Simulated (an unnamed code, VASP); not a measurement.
**Al5Ni: VASP beside the unnamed code**

```
Al Ni
1.0
     2.83519    0.00000    0.00000
    -1.41760    2.45535    0.00000
     0.00000    0.00000   13.13094
Al Ni
5 1
Direct
  0.33333 0.66667 0.68072
  0.33333 0.66667 0.31928
  0.66667 0.33333 0.85867
  0.66667 0.33333 0.14133
  0.66667 0.33333 0.50000
  0.33333 0.66667 0.00000
```

Alike in both runs: functional PBE; k mesh 18 × 18 × 4; occupations gaussian, width 0.1 eV; no spin polarisation.

The unnamed code relaxed the structure, and its values are those at the end. VASP's run is a single point on that final structure, the one shown.

|  | VASP | unnamed code |
| --- | --- | --- |
| version | VASP 6.6.1 | unnamed code |
| potentials or method | VASP PAW PBE potentials, release 64 (Al, Ni) | scalar-relativistic, plane waves, PAW |
| plane-wave cutoff (eV) | 520 | 420 |
| valence electrons in the cell | 25 | 33 |

The unnamed code gave:

- gap on the k mesh at the Fermi level (eV): none
- pressure (GPa): 0.0

Q: Estimate VASP's values.

A: gap on the k mesh at the Fermi level (eV): none; pressure (GPa): -0.2.

A gap of «none» marks a metal or a gap that the smearing closes. The functional is the same, so the differences come from potentials, cutoffs and numerics. VASP's potentials hold 25 valence electrons a cell and the unnamed code's 33, so a difference there can come from the potentials and not from the codes.

Run times:

- unnamed code: 180 s of wall time on 1 thread of an Intel Xeon at 2.5 GHz (Skylake/Cascade Lake), started by `dft run input.yaml --threads 1 --pin off --max-ram 2560MiB --backend cpu --events-out ev --progress --plain --runs-dir out`.

Each time is that of a single run on a shared host, so it is rough. The unnamed code's time covers its whole relaxation, of 4 steps. The unnamed code was a development build. These times show the scale of the cost.
